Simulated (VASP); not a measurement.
# HC24 (a cell with a defect) in VASP: single point with HSE06

Aim: the single point of HC24 (a cell with a defect) with HSE06.

Everything below comes from runs of VASP 6.6.1. Logs are shortened: lines on timing, memory, paths and dates and some standing lists are left out, and cuts for length are marked.

### 1 The cell of the first run

The cell holds a defect, 25 atoms: a = 5.026 Å, b = 5.026 Å, c = 7.539 Å, α = 60.00°, β = 60.00°, γ = 60.00°.

### 2 Single point, HSE06

Contents of POSCAR:

```
HC24
1.0
    0.0000000000      3.5538030000      3.5538030000
    3.5538030000      0.0000000000      3.5538030000
    5.3307040000      5.3307040000      0.0000000000
C H
24 1
Direct
    0.0003850000      0.0016920000      0.9986310000
    0.9978580000      0.9990720000      0.6692180000
    0.5087920000      0.4875190000      0.3283070000
    0.1288090000      0.1258550000      0.0844380000
    0.1185950000      0.1328520000      0.7494270000
    0.6500270000      0.6217130000      0.4325350000
    0.0129250000      0.9942030000      0.3315610000
    0.5022440000      0.4965100000      0.0056930000
    0.4764620000      0.4983960000      0.6806840000
    0.1369940000      0.1188010000      0.4149200000
    0.6287440000      0.6200100000      0.0880710000
    0.6112520000      0.6286600000      0.7673820000
    0.0018900000      0.5015720000      0.9987480000
    0.5120420000      0.9887290000      0.3373930000
    0.9806090000      0.4998720000      0.6542870000
    0.1283930000      0.6250720000      0.0811260000
    0.6327770000      0.1225110000      0.4176010000
    0.1218400000      0.6340640000      0.7585110000
    0.5018260000      0.9957260000      0.0023830000
    0.0193840000      0.4929250000      0.3194360000
    0.4936430000      0.0027810000      0.6718990000
    0.6302520000      0.1198890000      0.0881900000
    0.1541690000      0.6231890000      0.4061360000
    0.6177090000      0.1273800000      0.7552600000
    0.8153190000      0.5607850000      0.5434100000
```

Contents of INCAR.step1:

```
SYSTEM = HC24
PREC     = Accurate       ! precision mode
ENCUT    = 520            ! plane-wave cutoff, eV
EDIFF    = 1E-5           ! SCF threshold, eV
ISMEAR   = -1             ! smearing method
SIGMA    = 0.05           ! smearing width, eV
LREAL    = .FALSE.        ! projectors in reciprocal space
LASPH    = .TRUE.         ! aspherical terms in the spheres
NELM     = 120            ! most SCF steps
ALGO     = Normal         ! electronic algorithm
ISIF     = 2              ! what is computed and relaxed
LWAVE    = .TRUE.         ! write WAVECAR
GGA      = PE             ! functional
NELECT   = 98.0         
ISYM     = 0            
NBANDS   = 66             ! bands
GGA_COMPAT= .FALSE.
```

Contents of INCAR.step2:

```
SYSTEM = HC24
PREC     = Accurate       ! precision mode
ENCUT    = 520            ! plane-wave cutoff, eV
EDIFF    = 1E-6           ! SCF threshold, eV
ISMEAR   = -1             ! smearing method
SIGMA    = 0.05           ! smearing width, eV
LREAL    = .FALSE.        ! projectors in reciprocal space
LASPH    = .TRUE.         ! aspherical terms in the spheres
NELM     = 120            ! most SCF steps
ALGO     = Normal         ! electronic algorithm
ISIF     = 2              ! what is computed and relaxed
LWAVE    = .FALSE.        ! write WAVECAR
LCHARG   = .TRUE.         ! write CHGCAR
GGA      = PE             ! functional
LHFCALC  = .TRUE.         ! exact exchange
HFSCREEN = 0.2079         ! screening, 1/A
PRECFOCK = Fast         
LELF     = .TRUE.         ! ELF
LVHAR    = .TRUE.       
ISTART   = 1            
NELECT   = 98.0         
ISYM     = 0            
NBANDS   = 66             ! bands
GGA_COMPAT= .FALSE.
```

Contents of KPOINTS:

```
Automatic mesh
0
Gamma
  1 1 1
  0.25 0.25 0.25
```

Potentials or basis: VASP PAW PBE potentials, release 64 (C, H).

Launch:

```console
> cat potpaw_PBE.64/C/POTCAR potpaw_PBE.64/H/POTCAR > POTCAR
> cp INCAR.step1 INCAR
> mpirun -np 1 vasp_std > vasp.out
> cp INCAR.step2 INCAR
> mpirun -np 1 vasp_std > vasp.out
```

OUTCAR:

```text
SYSTEM = HC24
   PREC = Accurate
   ENCUT = 520
   EDIFF = 1E-6
   ISMEAR = -1
   LREAL = .FALSE.
   LASPH = .TRUE.
   NELM = 120
   ISIF = 2
   GGA = PE
   LHFCALC = .TRUE.
   HFSCREEN = 0.2079
   PRECFOCK = Fast
   ISTART = 1
   NELECT = 98.0
   ISYM = 0

 ion  position               nearest neighbor table
   1  0.000  0.002  0.999-  22 1.52   5 1.53  16 1.55   4 1.56
   2  0.998  0.999  0.669-  18 1.50   5 1.54  24 1.56  10 1.57
   3  0.509  0.488  0.328-  23 1.46  11 1.48  17 1.50   6 1.77
   4  0.129  0.126  0.084-   7 1.52  19 1.53  13 1.54   1 1.56
   5  0.119  0.133  0.749-  15 1.51   1 1.53   2 1.54  21 1.54
   6  0.650  0.622  0.433-  25 1.29  14 1.51  20 1.54   9 1.55   3 1.77
   7  0.013  0.994  0.332-   4 1.52  23 1.52  10 1.53  17 1.56
   8  0.502  0.497  0.006-  12 1.47  11 1.53  16 1.53  22 1.55
   9  0.476  0.498  0.681-  18 1.46  24 1.52   6 1.55  12 1.62
  10  0.137  0.119  0.415-   7 1.53  20 1.54  14 1.54   2 1.57
  11  0.629  0.620  0.088-   3 1.48  13 1.53   8 1.53  19 1.54
  12  0.611  0.629  0.767-   8 1.47  15 1.54  21 1.54   9 1.62
  13  0.002  0.502  0.999-  18 1.48  11 1.53  16 1.53   4 1.54
  14  0.512  0.989  0.337-   6 1.51  22 1.53  17 1.54  10 1.54
  15  0.981  0.500  0.654-  25 1.29   5 1.51  12 1.54  23 1.55  18 1.77
  16  0.128  0.625  0.081-  20 1.47  13 1.53   8 1.53   1 1.55
  17  0.633  0.123  0.418-   3 1.50  14 1.54   7 1.56  21 1.57
  18  0.122  0.634  0.759-   9 1.46  13 1.48   2 1.50  15 1.77
  19  0.502  0.996  0.002-  24 1.52   4 1.53  11 1.54  22 1.56
  20  0.019  0.493  0.319-  16 1.47   6 1.54  10 1.54  23 1.62
  21  0.494  0.003  0.672-  24 1.53  12 1.54   5 1.54  17 1.57
  22  0.630  0.120  0.088-   1 1.52  14 1.53   8 1.55  19 1.56
  23  0.154  0.623  0.406-   3 1.46   7 1.52  15 1.55  20 1.62
  24  0.618  0.127  0.755-  19 1.52   9 1.52  21 1.53   2 1.56
  25  0.815  0.561  0.543-   6 1.29  15 1.29

IMPORTANT INFORMATION: All symmetrisations will be switched off!
NOSYMM: (Re-)initialisation of all symmetry stuff for point group C_1.

----------------------------------------------------------------------------------------

                                     Primitive cell

  volume of cell :     134.6484

  direct lattice vectors                    reciprocal lattice vectors
     0.000000000  3.553803000  3.553803000    -0.140694349  0.140694349  0.140694349
     3.553803000  0.000000000  3.553803000     0.140694349 -0.140694349  0.140694349
     5.330704000  5.330704000  0.000000000     0.093796242  0.093796242 -0.093796242

  length of vectors
     5.025836401  5.025836401  7.538753894     0.243689761  0.243689761  0.162459856

  position of ions in fractional coordinates (direct lattice)
     0.000385000  0.001692000  0.998631000
     0.997858000  0.999072000  0.669218000
     0.508792000  0.487519000  0.328307000
     0.128809000  0.125855000  0.084438000
     0.118595000  0.132852000  0.749427000
     0.650027000  0.621713000  0.432535000
[... 17 lines left out ...]
     0.617709000  0.127380000  0.755260000
     0.815319000  0.560785000  0.543410000

  ion indices of the primitive-cell ions
   primitive index   ion index
                 1           1
                 2           2
                 3           3
                 4           4
                 5           5
                 6           6
[... 17 lines left out ...]
                24          24
                25          25

----------------------------------------------------------------------------------------

 KPOINTS: Automatic mesh

Automatic generation of k-mesh.
 Grid dimensions read from file:
 generate k-points for:    1    1    1

 Generating k-lattice:

  Cartesian coordinates                     Fractional coordinates (reciprocal lattice)
    -0.140694349  0.140694349  0.140694349     1.000000000  0.000000000  0.000000000
     0.140694349 -0.140694349  0.140694349     0.000000000  1.000000000  0.000000000
     0.093796242  0.093796242 -0.093796242     0.000000000  0.000000000  1.000000000

  Length of vectors
     0.243689761  0.243689761  0.162459856

  Shift w.r.t. Gamma in fractional coordinates (k-lattice)
     0.250000000  0.250000000  0.250000000

 Subroutine IBZKPT returns following result:
 ===========================================

 Found      1 irreducible k-points:

 Following reciprocal coordinates:
            Coordinates               Weight
  0.250000  0.250000  0.250000      2.000000
   k-points           NKPTS =      1   k-points in BZ     NKDIM =      2   number of bands    NBANDS=     66
   number of dos      NEDOS =    301   number of ions     NIONS =     25
   total plane-waves  NPLWV =  89600
   dimension x,y,z NGX =    40 NGY =   40 NGZ =   56
   dimension x,y,z NGXF=    80 NGYF=   80 NGZF=  112
   ions per type =              24   1
   NGX,Y,Z   is equivalent  to a cutoff of  13.23, 13.23, 12.35 a.u.
   NGXF,Y,Z  is equivalent  to a cutoff of  26.46, 26.46, 24.70 a.u.
 SYSTEM =  HC24
   PREC   = accura    normal or accurate (medium, high low for compatibility)
   ISTART =      1    job   : 0-new  1-cont  2-samecut
   ICHARG =      0    charge: 1-file 2-atom 10-const
   ISPIN  =      1    spin polarized calculation?
   LNONCOLLINEAR =      F non collinear calculations
   LSORBIT =      F    spin-orbit coupling
   LASPH  =      T    aspherical Exc in radial PAW
   ENCUT  =  520.0 eV  38.22 Ry    6.18 a.u.   9.34  9.34 14.02*2*pi/ulx,y,z
   NELM   =    120;   NELMIN=  2; NELMDL=  0     # of ELM steps
   EDIFF  = 0.1E-05   stopping-criterion for ELM
   LREAL  =      F    real-space projection
   EDIFFG = 0.1E-04   stopping-criterion for IOM
   NSW    =      0    number of steps for IOM
   IBRION =     -1    ionic relax: 0-MD 1-quasi-New 2-CG
   NFREE  =      0    steps in history (QN), initial steepest desc. (CG)
   ISIF   =      2    stress and relaxation
   ISYM   =      0    0-nonsym 1-usesym 2-fastsym
   POTIM  = 0.5000    time-step for ionic-motion
   TEBEG  =    0.0;   TEEND  =   0.0 temperature during run
   PSTRESS=    0.0 pullay stress
   NELECT =      98.0000    total number of electrons
   NUPDOWN=      -1.0000    fix difference up-down
   EMIN   =  10.00;   EMAX   =-10.00  energy-range for DOS
   EFERMI =   0.00;   METHOD = LEGACY
   ISMEAR =    -1;   SIGMA  =   0.05  broadening in eV -4-tet -1-fermi 0-gaus
   EFERMI_NEDOS =   21; number of points for ismear=-14 and -15
   IALGO  =     38    algorithm
   IMIX   =      1    mixing-type and parameters
     AMIX     =   0.40;   BMIX     =  1.00
     AMIX_MAG =   1.60;   BMIX_MAG =  1.00
  volume/ion in A,a.u.               =       5.39        36.35
  Fermi-wavevector in a.u.,A,eV,Ry     =   1.472594  2.782800 29.504694  2.168534
  Thomas-Fermi vector in A             =   2.587590
   LORBIT       =      0    0 simple, 1 ext, 2 COOP (PROOUT), +10 PAW based schemes
   GGA     = PE    functional components
   LHFCALC =     T    Hartree Fock is set to
   PRECFOCK=fast      Normal, Fast or Accurate (Low or Medium for compatibility)
   ENCUT4O =  -1.0   cutoff for four orbital integrals eV
   NKREDX  =     1    reduce k-point grid by
   NKREDY  =     1    reduce k-point grid by
   NKREDZ  =     1    reduce k-point grid by
   AEXX    =    0.2500 exact exchange contribution
   HFSCREEN=    0.2079 screening length (either q_TF or 0.3 A-1)
   HFSCREENC=   0.2079 screening length for correlation (either q_TF or 0.3 A-1)
   ENCUTFOCK=  -1.0 apply spherical cutoff to Coloumb kernel
   IVDW    =     0    specifies the selected vdW correction
   LEPSILON=     F    determine dielectric tensor
   LRPA    =     F    only Hartree local field effects (RPA)
 non-spin polarized calculation
  energy-cutoff  :      520.00
  volume of cell :      134.65
 maximum number of plane-waves:      3640
 NGX is ok and might be reduce to    40

 number of electron      97.9999999 magnetization

 Free energy of the ion-electron system (eV)
  ---------------------------------------------------
  ext. energy  EPLUGINS =         0.00000000
  ---------------------------------------------------
  free energy    TOTEN  =      -230.30203734 eV

  energy without entropy =     -230.30203734  energy(sigma->0) =     -230.30203734

 E-fermi :  14.0394     XC(G=0): -10.9559

 val. band max:       12.9492601781   @ k =   0.2500   0.2500   0.2500
 cond. band min:      15.1332659985   @ k =   0.2500   0.2500   0.2500
 fundamental gap:      2.1840058205
 Fermi energy:        14.0394140335

 k-point     1 :       0.2500    0.2500    0.2500
  band No.  band energies     occupation
      1     -14.1784      2.00000
      2     -11.2099      2.00000
      3     -10.8095      2.00000
      4     -10.6362      2.00000
      5      -8.8410      2.00000
      6      -8.6426      2.00000
[... 53 lines left out ...]
     60      18.1640      0.00000
     61      18.3061      0.00000
 [bands above 61 left out]

------------------------ aborting loop because EDIFF is reached ----------------------------------------

  FORCE on cell =-STRESS in cart. coord.  units (eV):
  Direction    XX          YY          ZZ          XY          YZ          ZX
  --------------------------------------------------------------------------------------
  -------------------------------------------------------------------------------------
  Total       38.1115178     22.3201795     24.8556583     -0.3642094     12.3091987     -1.1657748
  in kB      453.4877549    265.5871154    295.7566982     -4.3337160    146.4667693    -13.8715179
  external PRESSURE =     338.2771895 kB  Pullay stress =       0.0000000 kB

 VOLUME and BASIS-vectors are now :
 -----------------------------------------------------------------------------
  energy-cutoff  :      520.00
  volume of cell :      134.65
      direct lattice vectors                 reciprocal lattice vectors
     0.000000000  3.553803000  3.553803000    -0.140694349  0.140694349  0.140694349
     3.553803000  0.000000000  3.553803000     0.140694349 -0.140694349  0.140694349
     5.330704000  5.330704000  0.000000000     0.093796242  0.093796242 -0.093796242

 POSITION                                       TOTAL-FORCE (eV/Angst)
 -----------------------------------------------------------------------------------
      5.32942      5.32477      0.00738         0.046338      0.109428     -0.005209
      7.11791      7.11359      7.09670         0.040559     -0.014751      0.015862
      3.48265      3.55825      3.54069         0.187957      0.064611      0.165265
      0.89738      0.90788      0.90503        -0.045230     -0.055191      0.049723
      4.46710      4.41644      0.89359        -0.037789     -0.013101      0.036535
      4.51516      4.61578      4.51951        -0.151178      0.229667      0.076453
[... 17 lines left out ...]
      4.47875      6.22128      2.64790         0.017710     -0.024917      0.045653
      4.88968      5.79424      4.89040         0.000140     -0.000406     -0.000048
 -----------------------------------------------------------------------------------
    total drift:                               -0.000130     -0.000005      0.000090

  FREE ENERGIE OF THE ION-ELECTRON SYSTEM (eV)
  ---------------------------------------------------
  free  energy   TOTEN  =      -230.3020373447 eV

  energy  without entropy=     -230.3020373432  energy(sigma->0) =     -230.30203734
```

Wall time 3.1 min (1 thread of Intel Xeon 8481C, shared host); peak memory 0.39 GiB.

What came out:

```
Free energy   : -230.3020 eV
Largest force : 0.285 eV/Å
```

Forces in eV/Å, atoms in the order of the input:
```
C    0.046  0.109 -0.005
C    0.041 -0.015  0.016
C    0.188  0.065  0.165
C   -0.045 -0.055  0.050
C   -0.038 -0.013  0.037
C   -0.151  0.230  0.076
C   -0.018  0.025 -0.046
C    0.108 -0.059  0.057
C    0.173  0.158 -0.007
C   -0.030 -0.029  0.030
C   -0.027 -0.035 -0.001
C   -0.040 -0.018 -0.080
C    0.027  0.035  0.001
C    0.038  0.013 -0.036
C    0.151 -0.229 -0.076
C   -0.108  0.059 -0.057
C   -0.040  0.015 -0.016
C   -0.188 -0.065 -0.166
C    0.045  0.055 -0.049
C    0.040  0.018  0.079
C    0.030  0.029 -0.030
C   -0.047 -0.110  0.005
C   -0.174 -0.157  0.007
C    0.018 -0.025  0.046
H    0.000  0.000  0.000
```

Levels at points of the mesh, in eV from the Fermi level:
| k point | band 46 | band 47 | band 48 | band 49 | band 50 | band 51 | band 52 | band 53 |
| --- | --- | --- | --- | --- | --- | --- | --- | --- |
| (0.25, 0.25, 0.25) | -6.24 | -6.03 | -5.71 | -1.09 | 1.09 | 2.07 | 2.76 | 2.88 |

Caveat: the k points lie up to 1.53 Å⁻¹ apart, too coarse for converged energies, forces and pressures; the cell carries a net charge on a neutralising background, which shifts energy and pressure; the cell is charged against a uniform background, so pressure and absolute levels hang on convention; the PAW data sets were made with another functional, which shifts forces and pressure a little.
